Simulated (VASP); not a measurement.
# CrOsS2 (P4/mmm) in VASP: single point with PBE

Aim: the single point of CrOsS2 with PBE.

Program: VASP 6.6.1. These are calculated values, not measurements. Logs are shortened: lines on timing, memory, paths and dates and some standing lists are left out, and cuts for length are marked.

**1. The cell of the first run**

It takes space group P4/mmm (No. 123, tetragonal). Conventional cell: a = 4.132 Å, b = 4.132 Å, c = 4.053 Å, α = 90.00°, β = 90.00°, γ = 90.00°. Within 3.8 Å of Os (site symmetry 4/mmm) lie 8 S at 2.89 Å and 4 Cr at 2.92 Å. S (site symmetry mmm) has 4 Os at 2.89 Å and 4 Cr at 2.89 Å and 4 S at 2.92 Å within 3.8 Å. Cr (site symmetry 4/mmm) has 8 S at 2.89 Å and 4 Os at 2.92 Å within 3.8 Å.

**2. Single point, PBE**

File INCAR:

```
PREC = Accurate
ENCUT = 600
EDIFF = 1E-6
ISMEAR = -1
SIGMA = 0.0326
LREAL = F
LASPH = T
NELM = 120
ALGO = Normal
ISIF = 2
LWAVE = F
LCHARG = F
GGA = PE
NBANDS = 24
GGA_COMPAT = F
```

File KPOINTS:

```
Automatic mesh
0
Gamma
  8 8 8
```

File POSCAR:

```
CrOsS2
1.0
    4.1321250000      0.0000000000      0.0000000000
    0.0000000000      4.1321250000      0.0000000000
    0.0000000000      0.0000000000      4.0531400000
Os S Cr
1 2 1
Direct
    0.5000000000      0.5000000000      0.0000000000
    0.0000000000      0.5000000000      0.5000000000
    0.5000000000      0.0000000000      0.5000000000
    0.0000000000      0.0000000000      0.0000000000
```

Potentials or basis: VASP PAW PBE potentials, release 64 (Os, S, Cr_pv).

Launch:

```sh
$ cat potpaw_PBE.64/Os/POTCAR potpaw_PBE.64/S/POTCAR potpaw_PBE.64/Cr_pv/POTCAR > POTCAR
$ mpirun -np 1 vasp_std > vasp.out
```

OUTCAR:

```text
PREC = Accurate
   ENCUT = 600
   EDIFF = 1E-6
   ISMEAR = -1
   LREAL = F
   LASPH = T
   NELM = 120
   ISIF = 2
   GGA = PE

 ion  position               nearest neighbor table
   1  0.500  0.500  0.000-   2 2.89   3 2.89   2 2.89   3 2.89   3 2.89   3 2.89   2 2.89   2 2.89
                             4 2.92   4 2.92   4 2.92   4 2.92
   2  0.000  0.500  0.500-   1 2.89   4 2.89   1 2.89   4 2.89   4 2.89   4 2.89   1 2.89   1 2.89

   3  0.500  0.000  0.500-   1 2.89   4 2.89   1 2.89   4 2.89   1 2.89   1 2.89   4 2.89   4 2.89

   4  0.000  0.000  0.000-   2 2.89   3 2.89   2 2.89   3 2.89   2 2.89   2 2.89   3 2.89   3 2.89
                             1 2.92   1 2.92   1 2.92   1 2.92

  LATTYP: Found a simple tetragonal cell.
 ALAT       =     4.1321250000
 C/A-ratio  =     0.9808851378

  Lattice vectors:

 A1 = (   4.1321250000,   0.0000000000,   0.0000000000)
 A2 = (   0.0000000000,   4.1321250000,   0.0000000000)
 A3 = (   0.0000000000,   0.0000000000,   4.0531400000)

Analysis of symmetry for initial positions (statically):
=====================================================================
 Subroutine PRICEL returns:
 Original cell was already a primitive cell.

 Routine SETGRP: Setting up the symmetry group for a
 simple tetragonal supercell.

 Subroutine GETGRP returns: Found 16 space group operations
 (whereof 16 operations were pure point group operations)
 out of a pool of 16 trial point group operations.

The static configuration has the point symmetry D_4h.

Analysis of symmetry for dynamics (positions and initial velocities):
=====================================================================
 Subroutine PRICEL returns:
 Original cell was already a primitive cell.

 Routine SETGRP: Setting up the symmetry group for a
 simple tetragonal supercell.

 Subroutine GETGRP returns: Found 16 space group operations
 (whereof 16 operations were pure point group operations)
 out of a pool of 16 trial point group operations.

The dynamic configuration has the point symmetry D_4h.

 Subroutine INISYM returns: Found 16 space group operations
 (whereof 16 operations are pure point group operations),
 and found     1 'primitive' translations

----------------------------------------------------------------------------------------

                                     Primitive cell

  volume of cell :      69.2052

  direct lattice vectors                    reciprocal lattice vectors
     4.132125000  0.000000000  0.000000000     0.242006232  0.000000000  0.000000000
     0.000000000  4.132125000  0.000000000     0.000000000  0.242006232  0.000000000
     0.000000000  0.000000000  4.053140000     0.000000000  0.000000000  0.246722294

  length of vectors
     4.132125000  4.132125000  4.053140000     0.242006232  0.242006232  0.246722294

  position of ions in fractional coordinates (direct lattice)
     0.500000000  0.500000000  0.000000000
     0.000000000  0.500000000  0.500000000
     0.500000000  0.000000000  0.500000000
     0.000000000  0.000000000  0.000000000

  ion indices of the primitive-cell ions
   primitive index   ion index
                 1           1
                 2           2
                 3           3
                 4           4

----------------------------------------------------------------------------------------

 KPOINTS: Automatic mesh

Automatic generation of k-mesh.
 Grid dimensions read from file:
 generate k-points for:    8    8    8

 Generating k-lattice:

  Cartesian coordinates                     Fractional coordinates (reciprocal lattice)
     0.030250779  0.000000000  0.000000000     0.125000000  0.000000000  0.000000000
     0.000000000  0.030250779  0.000000000     0.000000000  0.125000000  0.000000000
     0.000000000  0.000000000  0.030840287     0.000000000  0.000000000  0.125000000

  Length of vectors
     0.030250779  0.030250779  0.030840287

  Shift w.r.t. Gamma in fractional coordinates (k-lattice)
     0.000000000  0.000000000  0.000000000

 Subroutine IBZKPT returns following result:
 ===========================================

 Found     75 irreducible k-points:

 Following reciprocal coordinates:
            Coordinates               Weight
  0.000000  0.000000  0.000000      1.000000
  0.125000  0.000000  0.000000      4.000000
  0.250000  0.000000  0.000000      4.000000
  0.375000  0.000000  0.000000      4.000000
  0.500000  0.000000  0.000000      2.000000
  0.125000  0.125000  0.000000      4.000000
[... 16 lines left out ...]
  0.375000  0.125000  0.125000     16.000000
  0.500000  0.125000  0.125000      8.000000
 [... further k-points ...]
   k-points           NKPTS =     75   k-points in BZ     NKDIM =     75   number of bands    NBANDS=     24
   number of dos      NEDOS =    301   number of ions     NIONS =      4
   total plane-waves  NPLWV =  41472
   dimension x,y,z NGX =    36 NGY =   36 NGZ =   32
   dimension x,y,z NGXF=    72 NGYF=   72 NGZF=   64
   ions per type =               1   2   1
   NGX,Y,Z   is equivalent  to a cutoff of  14.48, 14.48, 13.13 a.u.
   NGXF,Y,Z  is equivalent  to a cutoff of  28.97, 28.97, 26.25 a.u.
 SYSTEM =  unknown system
   PREC   = accura    normal or accurate (medium, high low for compatibility)
   ISTART =      0    job   : 0-new  1-cont  2-samecut
   ICHARG =      2    charge: 1-file 2-atom 10-const
   ISPIN  =      1    spin polarized calculation?
   LNONCOLLINEAR =      F non collinear calculations
   LSORBIT =      F    spin-orbit coupling
   LASPH  =      T    aspherical Exc in radial PAW
   ENCUT  =  600.0 eV  44.10 Ry    6.64 a.u.   8.25  8.25  8.10*2*pi/ulx,y,z
   NELM   =    120;   NELMIN=  2; NELMDL= -5     # of ELM steps
   EDIFF  = 0.1E-05   stopping-criterion for ELM
   LREAL  =      F    real-space projection
   EDIFFG = 0.1E-04   stopping-criterion for IOM
   NSW    =      0    number of steps for IOM
   IBRION =     -1    ionic relax: 0-MD 1-quasi-New 2-CG
   NFREE  =      0    steps in history (QN), initial steepest desc. (CG)
   ISIF   =      2    stress and relaxation
   ISYM   =      2    0-nonsym 1-usesym 2-fastsym
   POTIM  = 0.5000    time-step for ionic-motion
   TEBEG  =    0.0;   TEEND  =   0.0 temperature during run
   PSTRESS=    0.0 pullay stress
   NELECT =      32.0000    total number of electrons
   NUPDOWN=      -1.0000    fix difference up-down
   EMIN   =  10.00;   EMAX   =-10.00  energy-range for DOS
   EFERMI =   0.00;   METHOD = LEGACY
   ISMEAR =    -1;   SIGMA  =   0.03  broadening in eV -4-tet -1-fermi 0-gaus
   EFERMI_NEDOS =   21; number of points for ismear=-14 and -15
   IALGO  =     38    algorithm
   IMIX   =      4    mixing-type and parameters
     AMIX     =   0.40;   BMIX     =  1.00
     AMIX_MAG =   1.60;   BMIX_MAG =  1.00
  volume/ion in A,a.u.               =      17.30       116.75
  Fermi-wavevector in a.u.,A,eV,Ry     =   1.265937  2.392273 21.804638  1.602596
  Thomas-Fermi vector in A             =   2.399164
   LORBIT       =      0    0 simple, 1 ext, 2 COOP (PROOUT), +10 PAW based schemes
   GGA     = PE    functional components
   LHFCALC =     F    Hartree Fock is set to
   AEXX    =    0.0000 exact exchange contribution
   IVDW    =     0    specifies the selected vdW correction
   LEPSILON=     F    determine dielectric tensor
   LRPA    =     F    only Hartree local field effects (RPA)
 non-spin polarized calculation
  energy-cutoff  :      600.00
  volume of cell :       69.21
 maximum number of plane-waves:      2332
 NGX is ok and might be reduce to    36

 number of electron      31.9999995 magnetization

 Free energy of the ion-electron system (eV)
  ---------------------------------------------------
  ext. energy  EPLUGINS =         0.00000000
  ---------------------------------------------------
  free energy    TOTEN  =       -24.06748197 eV

  energy without entropy =      -24.03919551  energy(sigma->0) =      -24.05333874

 E-fermi :   6.7069     XC(G=0): -11.4277

 val. band max:        6.7038903604   @ k =   0.2500   0.1250   0.5000
 cond. band min:       6.7098992963   @ k =   0.5000   0.1250   0.5000
 fundamental gap:      0.0060089358
 Fermi energy:         6.7068505306

 k-point     1 :       0.0000    0.0000    0.0000
  band No.  band energies     occupation
      1     -36.5844      2.00000
      2     -36.5617      2.00000
      3     -36.5617      2.00000
      4      -8.1529      2.00000
      5      -4.9514      2.00000
      6       1.9359      2.00000
[... 16 lines left out ...]
     23      11.4170      0.00000
     24      13.9463      0.00000

 k-point     2 :       0.1250    0.0000    0.0000
  band No.  band energies     occupation
      1     -36.5843      2.00000
      2     -36.5621      2.00000
      3     -36.5618      2.00000
      4      -8.0526      2.00000
      5      -5.0939      2.00000
      6       1.8416      2.00000
[... 16 lines left out ...]
     23      11.3271      0.00000
     24      13.7958      0.00000

 k-point     3 :       0.2500    0.0000    0.0000
  band No.  band energies     occupation
      1     -36.5843      2.00000
      2     -36.5629      2.00000
      3     -36.5619      2.00000
      4      -7.7593      2.00000
      5      -5.4954      2.00000
      6       1.7904      2.00000
[... 16 lines left out ...]
     23      10.8552      0.00000
     24      13.5666      0.00000

 k-point     4 :       0.3750    0.0000    0.0000
  band No.  band energies     occupation
      1     -36.5843      2.00000
      2     -36.5637      2.00000
      3     -36.5620      2.00000
      4      -7.2980      2.00000
      5      -6.0717      2.00000
      6       2.0076      2.00000
[... 16 lines left out ...]
     23      10.2461      0.00000
     24      13.9364      0.00000

 k-point     5 :       0.5000    0.0000    0.0000
  band No.  band energies     occupation
      1     -36.5842      2.00000
      2     -36.5641      2.00000
      3     -36.5621      2.00000
      4      -6.7671      2.00000
      5      -6.6516      2.00000
      6       2.3146      2.00000
[... 16 lines left out ...]
     23       9.9438      0.00000
     24      13.9420      0.00000

 k-point     6 :       0.1250    0.1250    0.0000
  band No.  band energies     occupation
      1     -36.5843      2.00000
      2     -36.5622      2.00000
      3     -36.5619      2.00000
      4      -7.9543      2.00000
      5      -5.2086      2.00000
      6       1.3859      2.00000
[... 16 lines left out ...]
     23      11.3909      0.00000
     24      13.3859      0.00000
[... 379 lines left out ...]
 k-point    21 :       0.1250    0.1250    0.1250
  band No.  band energies     occupation
      1     -36.5847      2.00000
      2     -36.5622      2.00000
      3     -36.5619      2.00000
      4      -7.8956      2.00000
      5      -5.1762      2.00000
      6       1.3047      2.00000
[... 16 lines left out ...]
     23      11.3502      0.00000
     24      12.9715      0.00000

 k-point    22 :       0.2500    0.1250    0.1250
  band No.  band energies     occupation
      1     -36.5846      2.00000
      2     -36.5629      2.00000
      3     -36.5621      2.00000
      4      -7.6162      2.00000
      5      -5.5233      2.00000
      6       1.0910      2.00000
[... 16 lines left out ...]
     23      11.0096      0.00000
     24      12.7804      0.00000

 k-point    23 :       0.3750    0.1250    0.1250
  band No.  band energies     occupation
      1     -36.5846      2.00000
      2     -36.5636      2.00000
      3     -36.5622      2.00000
      4      -7.1785      2.00000
      5      -6.0405      2.00000
      6       1.2119      2.00000
[... 16 lines left out ...]
     23      10.2541      0.00000
     24      13.6249      0.00000

 k-point    24 :       0.5000    0.1250    0.1250
  band No.  band energies     occupation
      1     -36.5846      2.00000
      2     -36.5639      2.00000
      3     -36.5622      2.00000
      4      -6.6667      2.00000
      5      -6.5881      2.00000
      6       1.5125      2.00000
[... 16 lines left out ...]
     23      10.0755      0.00000
     24      13.6778      0.00000

 [... further k-points ...]

------------------------ aborting loop because EDIFF is reached ----------------------------------------

  FORCE on cell =-STRESS in cart. coord.  units (eV):
  Direction    XX          YY          ZZ          XY          YZ          ZX
  --------------------------------------------------------------------------------------
  -------------------------------------------------------------------------------------
  Total       -7.6475593     -7.6475593    -17.2734941      0.0000000      0.0000000      0.0000000
  in kB     -177.0495918   -177.0495918   -399.9007980      0.0000000      0.0000000      0.0000000
  external PRESSURE =    -251.3333272 kB  Pullay stress =       0.0000000 kB

 VOLUME and BASIS-vectors are now :
 -----------------------------------------------------------------------------
  energy-cutoff  :      600.00
  volume of cell :       69.21
      direct lattice vectors                 reciprocal lattice vectors
     4.132125000  0.000000000  0.000000000     0.242006232  0.000000000  0.000000000
     0.000000000  4.132125000  0.000000000     0.000000000  0.242006232  0.000000000
     0.000000000  0.000000000  4.053140000     0.000000000  0.000000000  0.246722294

 POSITION                                       TOTAL-FORCE (eV/Angst)
 -----------------------------------------------------------------------------------
      2.06606      2.06606      0.00000         0.000000      0.000000      0.000000
      0.00000      2.06606      2.02657         0.000000      0.000000      0.000000
      2.06606      0.00000      2.02657         0.000000      0.000000      0.000000
      0.00000      0.00000      0.00000         0.000000      0.000000      0.000000
 -----------------------------------------------------------------------------------
    total drift:                                0.000000      0.000000      0.000000

  FREE ENERGIE OF THE ION-ELECTRON SYSTEM (eV)
  ---------------------------------------------------
  free  energy   TOTEN  =       -24.0674819726 eV

  energy  without entropy=      -24.0391955058  energy(sigma->0) =      -24.05333874
```

Run time: 2.5 min. Hardware: 1 thread of Intel Xeon (Emerald Rapids), shared host; peak memory 0.31 GiB.

Results:

| Property | Result |
| --- | --- |
| Free energy | -24.0675 eV |
| Pressure | -25.1 GPa |
| Band gap on the k mesh | zero (bands 16 and 17 overlap by 1.72 eV) |

Stress tensor (GPa, compression positive):
```
-17.70   0.00   0.00
  0.00 -17.70   0.00
  0.00   0.00 -39.99
```

Caveat: the stress differs along the axes, from -40 to -18 GPa; spin-orbit coupling is left out, which moves the levels of the heavy elements; the run has no spin polarisation. Spin polarisation is off, so any magnetic state and its effect on volume and gap are missing.
